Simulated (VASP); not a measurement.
# Ge: single point with PBE

The system is Ge.

```
Ge
1.0
     0.00000    2.88078    2.88078
     2.88078    0.00000    2.88078
     2.88078    2.88078    0.00000
Ge
2
Direct
  0.00000 0.00000 0.00000
  0.25000 0.25000 0.25000
```

```
Program                : VASP 6.6.1
Task                   : single point
Functional             : PBE
Potentials or basis    : VASP PAW PBE potentials, release 64 (Ge_d)
Cutoff                 : 500 eV
k mesh                 : 12 × 12 × 12
Occupations            : gaussian, width 0.1 eV
Spin                   : no spin polarisation
Dipole correction      : no
Further INCAR settings : ALGO = Normal; EDIFF = 1e-06; NBANDS = 21
```

```json
{
 "Pressure": "-0.1 GPa",
 "Band gap on the k mesh": "zero (filled and empty bands touch)"
}
```

Levels at points of the mesh, in eV from the Fermi level:
```csv
k point,band 11,band 12,band 13,band 14,band 15,band 16,band 17,band 18
"(0.00, 0.00, 0.00)",-12.35,-0.43,0.02,0.02,0.02,2.55,2.55,2.55
"(0.50, 0.00, 0.00)",-10.39,-7.34,-1.30,-1.30,0.04,3.74,3.74,7.12
"(0.50, 0.50, 0.00)",-8.67,-8.67,-2.87,-2.87,0.84,0.84,9.09,9.09
```

It took 64 s on 1 thread of Intel Xeon 8481C (shared host), peak memory 0.2 GiB.

Caveat: semilocal functionals underestimate gaps, and a narrow one can read as zero.
